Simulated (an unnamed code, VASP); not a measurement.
## BeV2: VASP beside the unnamed code

```xyz
6
Lattice="2.6504 0.0000 0.0000 -1.3252 2.2953 0.0000 0.0000 0.0000 10.3091" Properties=species:S:1:pos:R:3 pbc="T T T"
Be    0.0000    1.5302    2.5773
Be    1.3252    0.7651    7.7318
V     0.0000    1.5302    6.4690
V     1.3252    0.7651    1.3144
V     0.0000    1.5302    8.9947
V     1.3252    0.7651    3.8401
```

Alike in both runs: task relaxation of cell and atoms; functional PBE; k mesh 6 × 6 × 2; occupations gaussian, width 0.1 eV; no spin polarisation.

```csv
,VASP,unnamed code
version,VASP 6.6.1,unnamed code
potentials or method,"VASP PAW PBE potentials, release 64 (Be, V_sv), cutoff 600 eV","scalar-relativistic, plane waves, PAW"
valence electrons in the cell,56,56
```

|  | VASP | unnamed code | unnamed code less VASP |
| --- | --- | --- | --- |
| gap on the k mesh at the Fermi level, each at its own relaxed structure (eV) | none | none | - |
| relaxed volume (Å³/atom) | 12.28 | 12.31 | +0.028 |
| relaxed cell length with the largest relative difference (Å) | 13.185 | 13.209 | +0.0237 |

A gap of «none» marks a metal or a gap that the smearing closes.

The k mesh is coarse, so the values compare programs but aren't converged. Noted on VASP's run: the volume moved by over 15 %.

Time and hardware:

|  | VASP | unnamed code |
| --- | --- | --- |
| wall time | not given | 34 s |
| run on | 1 core | 1 thread |
| processor | Intel Xeon 6975P-C (Granite Rapids) | Arm Neoverse V1 |
| launch command | `mpirun -np 1 vasp_std > vasp.out` | `dft run input.yaml --threads 1 --pin off --max-ram 2560MiB --backend cpu --events-out ev --progress --plain --runs-dir out` |

Each run was timed once on a shared host, so it is rough. The unnamed code's time covers its whole relaxation, of 15 steps. The unnamed code was a development build. These times show the scale of the cost.
